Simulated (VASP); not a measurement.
# Ge: single point with PBE

The system is Ge, a slab with vacuum.

```
Ge
1.0
     4.07361    0.00000    0.00000
    -2.03680    3.52785    0.00000
     0.00000    0.00000   20.15760
Ge
4
Direct
  0.16667 0.33333 0.39616
  0.50000 0.00000 0.43363
  0.50000 0.00000 0.56637
  0.83333 0.66667 0.60384
```

```json
{
  "Program": "VASP 6.6.1",
  "Task": "single point",
  "Functional": "PBE",
  "Potentials or basis": "VASP PAW PBE potentials, release 64 (Ge_d)",
  "Cutoff": "410 eV",
  "k mesh": "9 × 9 × 1",
  "Occupations": "fermi-dirac, width 0.02 eV",
  "Spin": "no spin polarisation",
  "Dipole correction": "yes",
  "Further INCAR settings": "ALGO = Normal; EDIFF = 1e-06; NBANDS = 36; NELMDL = -8"
}
```

The largest force is 0.006 eV/Å and the band gap on the k mesh is zero (filled and empty bands touch).

Forces in eV/Å, atoms in the order of the input:
```
Ge   0.000  0.000 -0.006
Ge   0.000  0.000  0.000
Ge   0.000  0.000  0.000
Ge   0.000  0.000  0.006
```

Levels at points of the mesh, in eV from the Fermi level:
```
           k point  band 24  band 25  band 26  band 27  band 28  band 29  band 30  band 31  band 32  band 33
(0.00, 0.00, 0.00)    -2.16    -0.57    -0.57    -0.05    -0.05     0.45     0.92     1.83     3.69     3.69
```

Run time: 3.8 min on 1 thread of AMD EPYC (Zen 3), with other jobs on the host, peak memory 0.3 GiB.
